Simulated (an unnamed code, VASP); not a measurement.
**ScAlN2: VASP beside the unnamed code**

```
CELL_PARAMETERS angstrom
-3.46668 0.00000 0.00000
0.00000 6.16711 0.03459
1.73334 -3.11407 -4.30020
ATOMIC_POSITIONS crystal
Sc 0.02649 0.35781 0.05298
Sc 0.78251 0.45119 0.56502
Al 0.53288 0.86917 0.06576
Al 0.27612 0.93983 0.55224
N 0.77488 0.09843 0.54976
N 0.28187 0.62788 0.56374
N 0.52713 0.18112 0.05426
N 0.03412 0.71057 0.06824
```

Change from the starting cell: polar distortion scaled by 0.70.

Alike in both runs: task single point; functional PBEsol; k mesh 12 × 8 × 12; no spin polarisation.

|  | VASP | unnamed code |
| --- | --- | --- |
| version | VASP 6.6.1 | unnamed code |
| potentials or method | VASP PAW PBE potentials, release 64 (Sc_sv, Al, N), cutoff 600 eV | scalar-relativistic, plane waves, PAW |
| occupations | gaussian, width 0.01 eV | fixed |
| valence electrons in the cell | 48 | 48 |

|  | VASP | unnamed code | unnamed code less VASP |
| --- | --- | --- | --- |
| gap on the k mesh at the Fermi level (eV) | 1.53 | 1.55 | +0.021 |
| least direct gap on the mesh (eV) | 2.53 | 2.53 | +0.001 |
| pressure (GPa) | 0.8 | 0.3 | -0.45 |
| rms of the force components (eV/Å) | 0.336 | 0.311 | -0.0255 |

VASP's potentials were made for PBE, not for PBEsol, and the unnamed code warns of the same on its side. The unnamed code's warnings: structure snapped to symmetry.

How long it took:

- unnamed code: 7.1 s of wall time on 8 threads of an AMD EPYC 9R45 (Zen 5), started by `dft run input.yaml --threads 8 --pin off --max-ram 22528MiB --backend cpu --events-out ev --progress --plain --runs-dir out`.

Each run was timed once on a shared host, so it is rough. A time includes anything else that the run computed. The unnamed code was a development build. These times show the scale of the cost.
